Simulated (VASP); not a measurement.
# Ti3Al (Fm-3m) in VASP: relaxation of volume and atoms at fixed shape with LDA

Aim: the relaxation of volume and atoms at fixed shape of Ti3Al with LDA.

Everything below comes from runs of VASP 6.6.1. Logs are shortened: lines on timing, memory, paths and dates and some standing lists are left out, and cuts for length are marked.

**1. The cell of the first run**

The structure is cubic, space group Fm-3m (No. 225). Conventional cell: a = 6.464 Å, b = 6.464 Å, c = 6.464 Å, α = 90.00°, β = 90.00°, γ = 90.00°. Within 3.7 Å of Ti (site symmetry -43m) lie 10 Ti at 2.80 to 3.23 Å and 4 Al at 2.80 Å. Ti (site symmetry m-3m) has 8 Ti at 2.80 Å and 6 Al at 3.23 Å within 3.7 Å. Al (site symmetry m-3m) has 14 Ti at 2.80 to 3.23 Å within 3.7 Å.

**2. Relaxation of volume and atoms at fixed shape, LDA**

INCAR

```
ALGO = Normal ; EDIFF = 1E-7
EDIFFG = -0.03 ; ENCUT = 500
GGA = CA ; GGA_COMPAT = False
IBRION = 2 ; ISIF = 8
ISMEAR = -1 ; LASPH = True
LCHARG = False ; LREAL = False
LWAVE = False ; NELM = 120
NELMIN = 4 ; NSW = 80
PREC = Accurate ; SIGMA = 0.1
```

KPOINTS

```
k-points
0
Gamma
  7 7 7
```

POSCAR

```
Ti3Al
1.0
    4.5704290000      0.0000000000      0.0000000000
    2.2852145000      3.9581076202      0.0000000000
    2.2852145000      1.3193692067      3.7317396519
Ti Al
3 1
Direct
    0.7500000000      0.7500000000      0.7500000000
    0.2500000000      0.2500000000      0.2500000000
    0.0000000000      0.0000000000      0.0000000000
    0.5000000000      0.5000000000      0.5000000000
```

Potentials or basis: VASP PAW LDA potentials, release 64 (Ti_sv, Al).

On the command line:

```
$ cat potpaw_LDA.64/Ti_sv/POTCAR potpaw_LDA.64/Al/POTCAR > POTCAR
$ mpirun -np 1 vasp_std > vasp.out
```

OUTCAR:

```text
EDIFF = 1E-7
   EDIFFG = -0.03
   ENCUT = 500
   GGA = CA
   IBRION = 2
   ISIF = 8
   ISMEAR = -1
   LASPH = True
   LREAL = False
   NELM = 120
   NELMIN = 4
   NSW = 80
   PREC = Accurate

 ion  position               nearest neighbor table
   1  0.750  0.750  0.750-   4 2.80   3 2.80   4 2.80   3 2.80   3 2.80   4 2.80   4 2.80   3 2.80

   2  0.250  0.250  0.250-   3 2.80   4 2.80   4 2.80   3 2.80   4 2.80   3 2.80   3 2.80   4 2.80

   3  0.000  0.000  0.000-   1 2.80   2 2.80   2 2.80   1 2.80   2 2.80   1 2.80   1 2.80   2 2.80

   4  0.500  0.500  0.500-   2 2.80   1 2.80   2 2.80   1 2.80   1 2.80   2 2.80   2 2.80   1 2.80

  LATTYP: Found a face centered cubic cell.
 ALAT       =     6.4635626777

  Lattice vectors:

 A1 = (   4.5704290000,   0.0000000000,   0.0000000000)
 A2 = (   2.2852145000,   3.9581076202,   0.0000000000)
 A3 = (   2.2852145000,   1.3193692067,   3.7317396519)

Analysis of symmetry for initial positions (statically):
=====================================================================
 Subroutine PRICEL returns:
 Original cell was already a primitive cell.

 Routine SETGRP: Setting up the symmetry group for a
 face centered cubic supercell.

 Subroutine GETGRP returns: Found 48 space group operations
 (whereof 48 operations were pure point group operations)
 out of a pool of 48 trial point group operations.

The static configuration has the point symmetry O_h .

Analysis of symmetry for dynamics (positions and initial velocities):
=====================================================================
 Subroutine PRICEL returns:
 Original cell was already a primitive cell.

 Routine SETGRP: Setting up the symmetry group for a
 face centered cubic supercell.

 Subroutine GETGRP returns: Found 48 space group operations
 (whereof 48 operations were pure point group operations)
 out of a pool of 48 trial point group operations.

The dynamic configuration has the point symmetry O_h .

 Subroutine INISYM returns: Found 48 space group operations
 (whereof 48 operations are pure point group operations),
 and found     1 'primitive' translations

----------------------------------------------------------------------------------------

                                     Primitive cell

  volume of cell :      67.5081

  direct lattice vectors                    reciprocal lattice vectors
     4.570429000  0.000000000  0.000000000     0.218797842 -0.126322993 -0.089323845
     2.285214500  3.958107620  0.000000000     0.000000000  0.252645985 -0.089323845
     2.285214500  1.319369207  3.731739652     0.000000000  0.000000000  0.267971534

  length of vectors
     4.570429000  4.570429000  4.570429000     0.267971534  0.267971534  0.267971534

  position of ions in fractional coordinates (direct lattice)
     0.750000000  0.750000000  0.750000000
     0.250000000  0.250000000  0.250000000
     0.000000000  0.000000000  0.000000000
     0.500000000  0.500000000  0.500000000

  ion indices of the primitive-cell ions
   primitive index   ion index
                 1           1
                 2           2
                 3           3
                 4           4

----------------------------------------------------------------------------------------

 KPOINTS: k-points

Automatic generation of k-mesh.
 Grid dimensions read from file:
 generate k-points for:    7    7    7

 Generating k-lattice:

  Cartesian coordinates                     Fractional coordinates (reciprocal lattice)
     0.031256835 -0.018046142 -0.012760549     0.142857143 -0.000000000 -0.000000000
     0.000000000  0.036092284 -0.012760549     0.000000000  0.142857143  0.000000000
     0.000000000  0.000000000  0.038281648     0.000000000  0.000000000  0.142857143

  Length of vectors
     0.038281648  0.038281648  0.038281648

  Shift w.r.t. Gamma in fractional coordinates (k-lattice)
     0.000000000  0.000000000  0.000000000

 Subroutine IBZKPT returns following result:
 ===========================================

 Found     20 irreducible k-points:

 Following reciprocal coordinates:
            Coordinates               Weight
  0.000000  0.000000  0.000000      1.000000
  0.142857  0.000000  0.000000      8.000000
  0.285714 -0.000000  0.000000      8.000000
  0.428571  0.000000  0.000000      8.000000
  0.142857  0.142857  0.000000      6.000000
  0.285714  0.142857  0.000000     24.000000
[... 12 lines left out ...]
 -0.428571  0.428571  0.142857     24.000000
 -0.285714  0.428571  0.142857     24.000000
   k-points           NKPTS =     20   k-points in BZ     NKDIM =     20   number of bands    NBANDS=     23
   number of dos      NEDOS =    301   number of ions     NIONS =      4
   total plane-waves  NPLWV =  46656
   dimension x,y,z NGX =    36 NGY =   36 NGZ =   36
   dimension x,y,z NGXF=    72 NGYF=   72 NGZF=   72
   ions per type =               3   1
   NGX,Y,Z   is equivalent  to a cutoff of  13.09, 13.09, 13.09 a.u.
   NGXF,Y,Z  is equivalent  to a cutoff of  26.19, 26.19, 26.19 a.u.
 SYSTEM =  unknown system
   PREC   = accura    normal or accurate (medium, high low for compatibility)
   ISTART =      0    job   : 0-new  1-cont  2-samecut
   ICHARG =      2    charge: 1-file 2-atom 10-const
   ISPIN  =      1    spin polarized calculation?
   LNONCOLLINEAR =      F non collinear calculations
   LSORBIT =      F    spin-orbit coupling
   LASPH  =      T    aspherical Exc in radial PAW
   ENCUT  =  500.0 eV  36.75 Ry    6.06 a.u.   8.33  8.33  8.33*2*pi/ulx,y,z
   NELM   =    120;   NELMIN=  4; NELMDL= -5     # of ELM steps
   EDIFF  = 0.1E-06   stopping-criterion for ELM
   LREAL  =      F    real-space projection
   EDIFFG = -.3E-01   stopping-criterion for IOM
   NSW    =     80    number of steps for IOM
   IBRION =      2    ionic relax: 0-MD 1-quasi-New 2-CG
   NFREE  =      1    steps in history (QN), initial steepest desc. (CG)
   ISIF   =      8    stress and relaxation
   ISYM   =      2    0-nonsym 1-usesym 2-fastsym
   POTIM  = 0.5000    time-step for ionic-motion
   TEBEG  =    0.0;   TEEND  =   0.0 temperature during run
   PSTRESS=    0.0 pullay stress
   NELECT =      39.0000    total number of electrons
   NUPDOWN=      -1.0000    fix difference up-down
   EMIN   =  10.00;   EMAX   =-10.00  energy-range for DOS
   EFERMI =   0.00;   METHOD = LEGACY
   ISMEAR =    -1;   SIGMA  =   0.10  broadening in eV -4-tet -1-fermi 0-gaus
   EFERMI_NEDOS =   21; number of points for ismear=-14 and -15
   IALGO  =     38    algorithm
   IMIX   =      4    mixing-type and parameters
     AMIX     =   0.40;   BMIX     =  1.00
     AMIX_MAG =   1.60;   BMIX_MAG =  1.00
  volume/ion in A,a.u.               =      16.88       113.89
  Fermi-wavevector in a.u.,A,eV,Ry     =   1.363466  2.576578 25.293778  1.859040
  Thomas-Fermi vector in A             =   2.489867
   LORBIT       =      0    0 simple, 1 ext, 2 COOP (PROOUT), +10 PAW based schemes
   GGA     = CA    functional components
   LHFCALC =     F    Hartree Fock is set to
   AEXX    =    0.0000 exact exchange contribution
   IVDW    =     0    specifies the selected vdW correction
   LEPSILON=     F    determine dielectric tensor
   LRPA    =     F    only Hartree local field effects (RPA)
 conjugate gradient relaxation of ions
 non-spin polarized calculation
  energy-cutoff  :      500.00
  volume of cell :       67.51
 maximum number of plane-waves:      1735
 NGX is ok and might be reduce to    36

--------------------------------------- Ionic step        1  -------------------------------------------

 number of electron      39.0000007 magnetization

 Free energy of the ion-electron system (eV)
  ---------------------------------------------------
  ext. energy  EPLUGINS =         0.00000000
  ---------------------------------------------------
  free energy    TOTEN  =       -30.43931583 eV

  energy without entropy =      -30.19736324  energy(sigma->0) =      -30.31833953

------------------------ aborting loop because EDIFF is reached ----------------------------------------

  FORCE on cell =-STRESS in cart. coord.  units (eV):
  Direction    XX          YY          ZZ          XY          YZ          ZX
  --------------------------------------------------------------------------------------
  -------------------------------------------------------------------------------------
  Total       -3.5011659     -3.5011659     -3.5011659      0.0000000      0.0000000      0.0000000
  in kB      -83.0935616    -83.0935616    -83.0935616      0.0000000      0.0000000      0.0000000
  external PRESSURE =     -83.0935616 kB  Pullay stress =       0.0000000 kB

 VOLUME and BASIS-vectors are now :
 -----------------------------------------------------------------------------
  energy-cutoff  :      500.00
  volume of cell :       67.51
      direct lattice vectors                 reciprocal lattice vectors
     4.570429000  0.000000000  0.000000000     0.218797842 -0.126322993 -0.089323845
     2.285214500  3.958107620  0.000000000     0.000000000  0.252645985 -0.089323845
     2.285214500  1.319369207  3.731739652     0.000000000  0.000000000  0.267971534
[... 39 lines left out ...]
 POSITION                                       TOTAL-FORCE (eV/Angst)
 -----------------------------------------------------------------------------------
      6.56615      3.79097      2.68062        -0.000000     -0.000000      0.000000
      2.18872      1.26366      0.89354         0.000000      0.000000     -0.000000
      0.00000      0.00000      0.00000        -0.000000      0.000000     -0.000000
      4.37744      2.52731      1.78708        -0.000000      0.000000     -0.000000
 -----------------------------------------------------------------------------------
    total drift:                                0.000000      0.000000      0.000000

  FREE ENERGIE OF THE ION-ELECTRON SYSTEM (eV)
  ---------------------------------------------------
  free  energy   TOTEN  =       -30.5022983108 eV

  energy  without entropy=      -30.2930396718  energy(sigma->0) =      -30.39766899

--------------------------------------- Ionic step        3  -------------------------------------------

 number of electron      38.9999993 magnetization

 Free energy of the ion-electron system (eV)
  ---------------------------------------------------
  ext. energy  EPLUGINS =         0.00000000
  ---------------------------------------------------
  free energy    TOTEN  =       -30.57489508 eV

  energy without entropy =      -30.35253395  energy(sigma->0) =      -30.46371451

 E-fermi :   8.6398     XC(G=0): -11.8603

 val. band max:        8.6305518677   @ k =   0.4286   0.1429   0.0000
 cond. band min:       8.6420300665   @ k =   0.1429   0.0000   0.0000
 fundamental gap:      0.0114781988
 Fermi energy:         8.6397664886

 k-point     1 :       0.0000    0.0000    0.0000
  band No.  band energies     occupation
      1     -47.1201      2.00000
      2     -47.0175      2.00000
      3     -46.7655      2.00000
      4     -23.8128      2.00000
      5     -23.8128      2.00000
      6     -23.8128      2.00000
[... 15 lines left out ...]
     22      11.0656      0.00000
     23      11.0656      0.00000
[... 514 lines left out ...]
 POSITION                                       TOTAL-FORCE (eV/Angst)
 -----------------------------------------------------------------------------------
      6.68533      3.85978      2.72927        -0.000000      0.000000     -0.000000
      2.22844      1.28659      0.90976         0.000000     -0.000000      0.000000
      0.00000      0.00000      0.00000        -0.000000     -0.000000     -0.000000
      4.45689      2.57318      1.81952        -0.000000     -0.000000     -0.000000
 -----------------------------------------------------------------------------------
    total drift:                                0.000000      0.000000      0.000000

  FREE ENERGIE OF THE ION-ELECTRON SYSTEM (eV)
  ---------------------------------------------------
  free  energy   TOTEN  =       -30.5748950776 eV

  energy  without entropy=      -30.3525339467  energy(sigma->0) =      -30.46371451

 reached required accuracy - stopping structural energy minimisation
```

Wall time 1.8 min (1 thread of Intel Xeon 8481C, shared host); peak memory 0.19 GiB.

Results:

```
Free energy                           : -30.5749 eV
Relaxed volume                        : 15.65 Å³/atom
Relaxed cell                          : a = 4.457 Å, b = 4.457 Å, c = 4.457 Å, α = 60.00°, β = 60.00°, γ = 60.00°
Space group after relaxing (to 0.1 Å) : Fm-3m (No. 225)
Energy gained by relaxing             : 33.9 meV/atom
Ionic steps                           : 3
Pressure after relaxing               : -0.1 GPa
Band gap on the k mesh                : zero (an odd number of electrons rules out a gap without spin polarisation)
```

Step by step:
| step | energy change (eV) | largest force (eV/Å) | pressure (GPa) | volume (Å³) |
| --- | --- | --- | --- | --- |
| 1 | 0.0000 | 0.0000 | -8.31 | 67.51 |
| 2 | -0.0630 | 0.0000 | 7.43 | 59.31 |
| 3 | -0.1356 | 0.0000 | -0.05 | 62.60 |

Final structure:
```cif
data_structure
_symmetry_space_group_name_H-M 'P 1'
_symmetry_Int_Tables_number 1
_cell_length_a 4.4569
_cell_length_b 4.4569
_cell_length_c 4.4569
_cell_angle_alpha 60.000
_cell_angle_beta 60.000
_cell_angle_gamma 60.000
_cell_volume 62.60
loop_
_atom_site_label
_atom_site_type_symbol
_atom_site_fract_x
_atom_site_fract_y
_atom_site_fract_z
_atom_site_occupancy
Ti1 Ti 0.75000 0.75000 0.75000 1
Ti2 Ti 0.25000 0.25000 0.25000 1
Ti3 Ti 0.00000 0.00000 0.00000 1
Al1 Al 0.50000 0.50000 0.50000 1
```
